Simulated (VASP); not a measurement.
Write the native input for VASP 6.6.1 that does the following.

- Task: single point
- Functional: PBE
- Potentials or basis: VASP PAW PBE potentials, release 64 (Mg, F)
- Cutoff: 520 eV
- k mesh: 3 × 2 × 3
- Occupations: fermi-dirac, width 0.05 eV
- Spin: no spin polarisation
- Dipole correction: no
- Further INCAR settings: ALGO = Normal; EDIFF = 1e-06; NBANDS = 28

The structure of Mg12F (a cell with a defect) lies in POSCAR:

```
Mg12F
1.0
    6.4200000000      0.0000000000      0.0000000000
   -4.8150000000      8.3398250000      0.0000000000
    0.0000000000      0.0000000000      5.2130400000
Mg F
12 1
Direct
    0.0004985530     -0.0018732374     -0.0100831059
    0.1602063108      0.2140551410      0.4944062657
   -0.0137784502      0.3276323117      0.0077765210
    0.1630118033      0.5596145356      0.4883070731
    0.0051608493      0.6708958802     -0.0111386515
    0.1711103779      0.8917222245      0.5015640054
    0.4935663982     -0.0034445742     -0.0014801205
    0.6633394144      0.2174054865      0.5126222935
    0.5013754031      0.3280441568      0.0135077081
    0.6787927909      0.5600633342      0.4908932042
    0.5066542246      0.6750170279      0.0078053849
    0.6660624407      0.8922934243      0.5079327832
    0.3522659841      0.4533252890      0.7370242388
```

The input as run:

INCAR

```
SYSTEM = Mg12F
  PREC = Accurate
  ENCUT = 520
  EDIFF = 1E-6
  ISMEAR = -1
  SIGMA = 0.05
  LREAL = .FALSE.
  LASPH = .TRUE.
  NELM = 100
  ALGO = Normal
  ISIF = 2
  LWAVE = .FALSE.
  LCHARG = .FALSE.
  GGA = PE
  NBANDS = 28
```

KPOINTS

```
regular mesh
0
G
  3 2 3
  0 0 0
```

Potentials or basis: VASP PAW PBE potentials, release 64 (Mg, F).

Launch:

```bash
$ cat potpaw_PBE.64/Mg/POTCAR potpaw_PBE.64/F/POTCAR > POTCAR
$ mpirun -np 1 vasp_std > vasp.out
```

It gave:

```yaml
Pressure: 0.3 GPa
Largest_force: 0.070 eV/Å
Band_gap_on_the_k_mesh: zero (an odd number of electrons rules out a gap without spin polarisation)
```

Caveat: the k points lie up to 0.40 Å⁻¹ apart, too coarse for converged energies and pressures of a metal.

It took 63 s on 1 thread of Intel(R) Xeon(R) Platinum 8559C (Emerald Rapids) (shared host), peak memory 0.38 GiB.
